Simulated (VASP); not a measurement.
# Bi2Te3 (R-3m) in VASP: a series of runs

Bi2Te3 is run at these levels: PBE; tasks: single point.

Everything below comes from runs of VASP 6.6.1. Logs are shortened: lines on timing, memory, paths and dates and some standing lists are left out, and cuts for length are marked.

### 1 The cell of the first run

Symmetry: R-3m, No. 166, trigonal system. Conventional cell: a = 4.386 Å, b = 4.386 Å, c = 29.887 Å, α = 90.00°, β = 90.00°, γ = 120.00°. Within 4.0 Å of Bi (site symmetry 3m) lie 6 Te at 3.06 to 3.23 Å. Within 4.6 Å of Te (site symmetry -3m) lie 6 Bi at 3.23 Å and 12 Te at 4.39 to 4.51 Å. Te (site symmetry 3m) has 3 Bi at 3.06 Å and 3 Te at 3.56 Å within 4.0 Å.

### 2 Single point, PBE (z stretched by -2 %, then relaxed in part)

Contents of INCAR:

```
ALGO = Normal ; EDIFF = 1E-7
ENCUT = 520 ; GGA = PE
ISIF = 2 ; ISMEAR = -1
LASPH = T ; LCHARG = F
LREAL = F ; LWAVE = F
NBANDS = 32 ; NELM = 60
PREC = Accurate ; SIGMA = 0.02
```

Contents of KPOINTS:

```
k-points
0
Gamma
  12 12 12
```

Contents of POSCAR:

```
Bi2Te3
1.0
    2.1930000000      1.2661291403      9.9623533334
   -2.1930000000      1.2661291403      9.9623533334
    0.0000000000     -2.5322582807      9.9623533334
Bi Te
2 3
Direct
    0.4005607174      0.4005607174      0.4005607174
    0.5994392826      0.5994392826      0.5994392826
    0.0000000000      0.0000000000      0.0000000000
    0.2084347637      0.2084347637      0.2084347637
    0.7915652363      0.7915652363      0.7915652363
```

Potentials or basis: VASP PAW PBE potentials, release 64 (Bi_d, Te).

Command:

```console
$ cat potpaw_PBE.64/Bi_d/POTCAR potpaw_PBE.64/Te/POTCAR > POTCAR
$ mpirun -np 1 vasp_std > vasp.out
```

OUTCAR:

```text
EDIFF = 1E-7
   ENCUT = 520
   GGA = PE
   ISIF = 2
   ISMEAR = -1
   LASPH = T
   LREAL = F
   NELM = 60
   PREC = Accurate

 ion  position               nearest neighbor table
   1  0.401  0.401  0.401-   5 3.06   5 3.06   5 3.06   3 3.23   3 3.23   3 3.23
   2  0.599  0.599  0.599-   4 3.06   4 3.06   4 3.06   3 3.23   3 3.23   3 3.23
   3  0.000  0.000  0.000-   2 3.23   1 3.23   2 3.23   2 3.23   1 3.23   1 3.23
   4  0.208  0.208  0.208-   2 3.06   2 3.06   2 3.06   5 3.56   5 3.56   5 3.56
   5  0.792  0.792  0.792-   1 3.06   1 3.06   1 3.06   4 3.56   4 3.56   4 3.56

  LATTYP: Found a trigonal (rhomboedric) cell.
 ALAT       =    10.2791447086
 COS(alpha) =     0.9089681646

  Lattice vectors:

 A1 = (   2.1930000000,   1.2661291403,   9.9623533334)
 A2 = (  -2.1930000000,   1.2661291403,   9.9623533334)
 A3 = (   0.0000000000,  -2.5322582807,   9.9623533334)

Analysis of symmetry for initial positions (statically):
=====================================================================
 Subroutine PRICEL returns:
 Original cell was already a primitive cell.

 Routine SETGRP: Setting up the symmetry group for a
 trigonal (rhombohedral) supercell.

 Subroutine GETGRP returns: Found 12 space group operations
 (whereof 12 operations were pure point group operations)
 out of a pool of 12 trial point group operations.

The static configuration has the point symmetry D_3d.

Analysis of symmetry for dynamics (positions and initial velocities):
=====================================================================
 Subroutine PRICEL returns:
 Original cell was already a primitive cell.

 Routine SETGRP: Setting up the symmetry group for a
 trigonal (rhombohedral) supercell.

 Subroutine GETGRP returns: Found 12 space group operations
 (whereof 12 operations were pure point group operations)
 out of a pool of 12 trial point group operations.

The dynamic configuration has the point symmetry D_3d.

 Subroutine INISYM returns: Found 12 space group operations
 (whereof 12 operations are pure point group operations),
 and found     1 'primitive' translations

----------------------------------------------------------------------------------------

                                     Primitive cell

  volume of cell :     165.9701

  direct lattice vectors                    reciprocal lattice vectors
     2.193000000  1.266129140  9.962353333     0.227998176  0.131634808  0.033459296
    -2.193000000  1.266129140  9.962353333    -0.227998176  0.131634808  0.033459296
     0.000000000 -2.532258281  9.962353333     0.000000000 -0.263269617  0.033459296

  length of vectors
    10.279144709 10.279144709 10.279144709     0.265387293  0.265387293  0.265387293

  position of ions in fractional coordinates (direct lattice)
     0.400560717  0.400560717  0.400560717
     0.599439283  0.599439283  0.599439283
     0.000000000  0.000000000  0.000000000
     0.208434764  0.208434764  0.208434764
     0.791565236  0.791565236  0.791565236

  ion indices of the primitive-cell ions
   primitive index   ion index
                 1           1
                 2           2
                 3           3
                 4           4
                 5           5

----------------------------------------------------------------------------------------

 KPOINTS: k-points

Automatic generation of k-mesh.
 Grid dimensions read from file:
 generate k-points for:   12   12   12

 Generating k-lattice:

  Cartesian coordinates                     Fractional coordinates (reciprocal lattice)
     0.018999848  0.010969567  0.002788275     0.083333333  0.000000000  0.000000000
    -0.018999848  0.010969567  0.002788275     0.000000000  0.083333333  0.000000000
     0.000000000 -0.021939135  0.002788275    -0.000000000 -0.000000000  0.083333333

  Length of vectors
     0.022115608  0.022115608  0.022115608

  Shift w.r.t. Gamma in fractional coordinates (k-lattice)
     0.000000000  0.000000000  0.000000000

 Subroutine IBZKPT returns following result:
 ===========================================

 Found    189 irreducible k-points:

 Following reciprocal coordinates:
            Coordinates               Weight
  0.000000  0.000000  0.000000      1.000000
  0.083333 -0.000000  0.000000      6.000000
  0.166667 -0.000000 -0.000000      6.000000
  0.250000 -0.000000 -0.000000      6.000000
  0.333333 -0.000000  0.000000      6.000000
  0.416667 -0.000000  0.000000      6.000000
[... 16 lines left out ...]
  0.500000  0.166667 -0.000000     12.000000
 -0.416667  0.166667 -0.000000     12.000000
 [... further k-points ...]
   k-points           NKPTS =    189   k-points in BZ     NKDIM =    189   number of bands    NBANDS=     32
   number of dos      NEDOS =    301   number of ions     NIONS =      5
   total plane-waves  NPLWV = 512000
   dimension x,y,z NGX =    80 NGY =   80 NGZ =   80
   dimension x,y,z NGXF=   160 NGYF=  160 NGZF=  160
   ions per type =               2   3
   NGX,Y,Z   is equivalent  to a cutoff of  12.94, 12.94, 12.94 a.u.
   NGXF,Y,Z  is equivalent  to a cutoff of  25.88, 25.88, 25.88 a.u.
 SYSTEM =  unknown system
   PREC   = accura    normal or accurate (medium, high low for compatibility)
   ISTART =      0    job   : 0-new  1-cont  2-samecut
   ICHARG =      2    charge: 1-file 2-atom 10-const
   ISPIN  =      1    spin polarized calculation?
   LNONCOLLINEAR =      F non collinear calculations
   LSORBIT =      F    spin-orbit coupling
   LASPH  =      T    aspherical Exc in radial PAW
   ENCUT  =  520.0 eV  38.22 Ry    6.18 a.u.  19.11 19.11 19.11*2*pi/ulx,y,z
   NELM   =     60;   NELMIN=  2; NELMDL= -5     # of ELM steps
   EDIFF  = 0.1E-06   stopping-criterion for ELM
   LREAL  =      F    real-space projection
   EDIFFG = 0.1E-05   stopping-criterion for IOM
   NSW    =      0    number of steps for IOM
   IBRION =     -1    ionic relax: 0-MD 1-quasi-New 2-CG
   NFREE  =      0    steps in history (QN), initial steepest desc. (CG)
   ISIF   =      2    stress and relaxation
   ISYM   =      2    0-nonsym 1-usesym 2-fastsym
   POTIM  = 0.5000    time-step for ionic-motion
   TEBEG  =    0.0;   TEEND  =   0.0 temperature during run
   PSTRESS=    0.0 pullay stress
   NELECT =      48.0000    total number of electrons
   NUPDOWN=      -1.0000    fix difference up-down
   EMIN   =  10.00;   EMAX   =-10.00  energy-range for DOS
   EFERMI =   0.00;   METHOD = LEGACY
   ISMEAR =    -1;   SIGMA  =   0.02  broadening in eV -4-tet -1-fermi 0-gaus
   EFERMI_NEDOS =   21; number of points for ismear=-14 and -15
   IALGO  =     38    algorithm
   IMIX   =      4    mixing-type and parameters
     AMIX     =   0.40;   BMIX     =  1.00
     AMIX_MAG =   1.60;   BMIX_MAG =  1.00
  volume/ion in A,a.u.               =      33.19       224.00
  Fermi-wavevector in a.u.,A,eV,Ry     =   1.082626  2.045867 15.947117  1.172080
  Thomas-Fermi vector in A             =   2.218673
   LORBIT       =      0    0 simple, 1 ext, 2 COOP (PROOUT), +10 PAW based schemes
   GGA     = PE    functional components
   LHFCALC =     F    Hartree Fock is set to
   AEXX    =    0.0000 exact exchange contribution
   IVDW    =     0    specifies the selected vdW correction
   LEPSILON=     F    determine dielectric tensor
   LRPA    =     F    only Hartree local field effects (RPA)
 non-spin polarized calculation
  energy-cutoff  :      520.00
  volume of cell :      165.97
 maximum number of plane-waves:      4514
 NGX is ok and might be reduce to    80

 number of electron      47.9999999 magnetization

 Free energy of the ion-electron system (eV)
  ---------------------------------------------------
  ext. energy  EPLUGINS =         0.00000000
  ---------------------------------------------------
  free energy    TOTEN  =       -18.28387824 eV

  energy without entropy =      -18.28387652  energy(sigma->0) =      -18.28387738

 E-fermi :   6.5878     XC(G=0):  -9.4243

 val. band max:        6.4833926157   @ k =   0.0000   0.0000   0.0000
 cond. band min:       6.6915047220   @ k =   0.0000   0.0000   0.0000
 fundamental gap:      0.2081121062
 Fermi energy:         6.5877838303

 k-point     1 :       0.0000    0.0000    0.0000
  band No.  band energies     occupation
      1     -16.7451      2.00000
      2     -16.7451      2.00000
      3     -16.7434      2.00000
      4     -16.7434      2.00000
      5     -16.7379      2.00000
      6     -16.7365      2.00000
[... 24 lines left out ...]
     31      11.2857      0.00000
     32      11.7055      0.00000

 k-point     2 :       0.0833   -0.0000    0.0000
  band No.  band energies     occupation
      1     -16.7458      2.00000
      2     -16.7444      2.00000
      3     -16.7440      2.00000
      4     -16.7428      2.00000
      5     -16.7374      2.00000
      6     -16.7360      2.00000
[... 24 lines left out ...]
     31      11.1078      0.00000
     32      11.3774      0.00000

 k-point     3 :       0.1667   -0.0000   -0.0000
  band No.  band energies     occupation
      1     -16.7477      2.00000
      2     -16.7457      2.00000
      3     -16.7429      2.00000
      4     -16.7413      2.00000
      5     -16.7364      2.00000
      6     -16.7350      2.00000
[... 24 lines left out ...]
     31      10.5003      0.00000
     32      11.3868      0.00000

 k-point     4 :       0.2500   -0.0000   -0.0000
  band No.  band energies     occupation
      1     -16.7505      2.00000
      2     -16.7481      2.00000
      3     -16.7416      2.00000
      4     -16.7397      2.00000
      5     -16.7368      2.00000
      6     -16.7342      2.00000
[... 24 lines left out ...]
     31      10.4003      0.00000
     32      11.7938      0.00000

 k-point     5 :       0.3333   -0.0000    0.0000
  band No.  band energies     occupation
      1     -16.7535      2.00000
      2     -16.7507      2.00000
      3     -16.7411      2.00000
      4     -16.7386      2.00000
      5     -16.7378      2.00000
      6     -16.7352      2.00000
[... 584 lines left out ...]
     31      10.6800      0.00000
     32      10.7596      0.00000

 k-point    22 :       0.4167    0.1667   -0.0000
  band No.  band energies     occupation
      1     -16.7519      2.00000
      2     -16.7499      2.00000
      3     -16.7424      2.00000
      4     -16.7404      2.00000
      5     -16.7357      2.00000
      6     -16.7338      2.00000
[... 24 lines left out ...]
     31      10.8284      0.00000
     32      11.2943      0.00000

 k-point    23 :       0.5000    0.1667   -0.0000
  band No.  band energies     occupation
      1     -16.7533      2.00000
      2     -16.7508      2.00000
      3     -16.7431      2.00000
      4     -16.7401      2.00000
      5     -16.7362      2.00000
      6     -16.7340      2.00000
[... 24 lines left out ...]
     31      10.7514      0.00000
     32      11.0473      0.00000

 k-point    24 :      -0.4167    0.1667   -0.0000
  band No.  band energies     occupation
      1     -16.7539      2.00000
      2     -16.7511      2.00000
      3     -16.7434      2.00000
      4     -16.7400      2.00000
      5     -16.7364      2.00000
      6     -16.7341      2.00000
[... 24 lines left out ...]
     31      10.4475      0.00000
     32      11.0971      0.00000

 [... further k-points ...]

------------------------ aborting loop because EDIFF is reached ----------------------------------------

  FORCE on cell =-STRESS in cart. coord.  units (eV):
  Direction    XX          YY          ZZ          XY          YZ          ZX
  --------------------------------------------------------------------------------------
  -------------------------------------------------------------------------------------
  Total        2.7779098      2.7779098      3.1378504      0.0000000     -0.0000000     -0.0000000
  in kB       26.8163020     26.8163020     30.2909563      0.0000000     -0.0000000     -0.0000000
  external PRESSURE =      27.9745201 kB  Pullay stress =       0.0000000 kB

 VOLUME and BASIS-vectors are now :
 -----------------------------------------------------------------------------
  energy-cutoff  :      520.00
  volume of cell :      165.97
      direct lattice vectors                 reciprocal lattice vectors
     2.193000000  1.266129140  9.962353333     0.227998176  0.131634808  0.033459296
    -2.193000000  1.266129140  9.962353333    -0.227998176  0.131634808  0.033459296
     0.000000000 -2.532258281  9.962353333     0.000000000 -0.263269617  0.033459296

 POSITION                                       TOTAL-FORCE (eV/Angst)
 -----------------------------------------------------------------------------------
      0.00000     -0.00000     11.97158         0.000000      0.000000     -0.020044
      0.00000     -0.00000     17.91548         0.000000     -0.000000      0.020044
      0.00000      0.00000      0.00000         0.000000      0.000000     -0.000000
      0.00000     -0.00000      6.22950         0.000000      0.000000     -0.015698
      0.00000     -0.00000     23.65756         0.000000     -0.000000      0.015698
 -----------------------------------------------------------------------------------
    total drift:                               -0.000000     -0.000000     -0.000000

  FREE ENERGIE OF THE ION-ELECTRON SYSTEM (eV)
  ---------------------------------------------------
  free  energy   TOTEN  =       -18.2838782435 eV

  energy  without entropy=      -18.2838765161  energy(sigma->0) =      -18.28387738
```

Wall time 2.5 h (1 thread of Oxide Virtual Turin-like, shared host); peak memory 1.5 GiB.

What came out:

* Free energy: -18.2839 eV
* Pressure: 2.8 GPa
* Largest force: 0.020 eV/Å
* Band gap on the k mesh: 0.21 eV

Forces on the atoms (eV/Å):
```
Bi   0.000  0.000 -0.020
Bi   0.000  0.000  0.020
Te   0.000  0.000  0.000
Te   0.000  0.000 -0.016
Te   0.000  0.000  0.016
```

Stress tensor (GPa, compression positive):
```
2.68 0.00 0.00
0.00 2.68 0.00
0.00 0.00 3.03
```

Levels at points of the mesh, in eV from the valence-band top:
| k point | band 21 | band 22 | band 23 | band 24 | band 25 | band 26 | band 27 | band 28 |
| --- | --- | --- | --- | --- | --- | --- | --- | --- |
| (0.00, 0.00, 0.00) | -1.83 | -0.94 | -0.94 | 0.00 | 0.21 | 0.54 | 0.54 | 1.95 |
| (0.50, 0.00, 0.00) | -3.07 | -2.51 | -0.94 | -0.47 | 0.54 | 0.98 | 2.76 | 2.93 |
| (0.50, 0.50, 0.00) | -2.09 | -1.81 | -1.68 | -0.86 | 0.88 | 1.54 | 2.11 | 2.67 |
| (0.50, 0.50, 0.50) | -1.50 | -1.28 | -1.28 | -0.45 | 0.83 | 1.11 | 1.11 | 1.58 |

Caveat: the cell differs from its parent crystal (z stretched by -2 %, then relaxed in part); spin-orbit coupling is left out, which moves the levels of the heavy elements. A k mesh can miss the band edges.

(Part 1 of 2 ends here.)
